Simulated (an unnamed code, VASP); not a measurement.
One calculation of LaH, two programs

```xyz
2
Lattice="0.0000 2.6324 2.6324 2.6324 0.0000 2.6324 2.6324 2.6324 0.0000" Properties=species:S:1:pos:R:3 pbc="T T T"
La    0.0000    0.0000    0.0000
H     2.6324    2.6324    2.6324
```

Alike in both runs: functional PBE; k mesh 14 × 14 × 14; occupations gaussian, width 0.1 eV; no spin polarisation.

The unnamed code relaxed the structure, and its values are those at the end. VASP's run is a single point on that final structure, the one shown.

```csv
,VASP,unnamed code
version,VASP 6.6.1,unnamed code
potentials or method,"VASP PAW PBE potentials, release 64 (La, H)","scalar-relativistic, plane waves, PAW"
plane-wave cutoff (eV),520,420
valence electrons in the cell,12,12
```

The unnamed code gave:

| Quantity | Value |
| --- | --- |
| gap on the k mesh at the Fermi level (eV) | none |
| pressure (GPa) | 0.0 |

Estimate VASP's values.

gap on the k mesh at the Fermi level (eV): none; pressure (GPa): -0.1.

A gap of «none» marks a metal or a gap that the smearing closes.

Spin-orbit coupling is off throughout.

Time and hardware:

|  | unnamed code | VASP |
| --- | --- | --- |
| wall time | 13 s | not given |
| run on | 1 thread | 1 core |
| processor | Arm Neoverse V1 | Intel Xeon 6975P-C (Granite Rapids) |
| launch command | `dft run input.yaml --threads 1 --pin off --max-ram 2560MiB --backend cpu --events-out ev --progress --plain --runs-dir out` | `mpirun -np 1 vasp_std > vasp.out` |

Each time is that of a single run on a host shared with other jobs, which can slow it. The unnamed code's time covers its whole relaxation, of 4 steps. The unnamed code was a development build. These times show the scale of the cost.
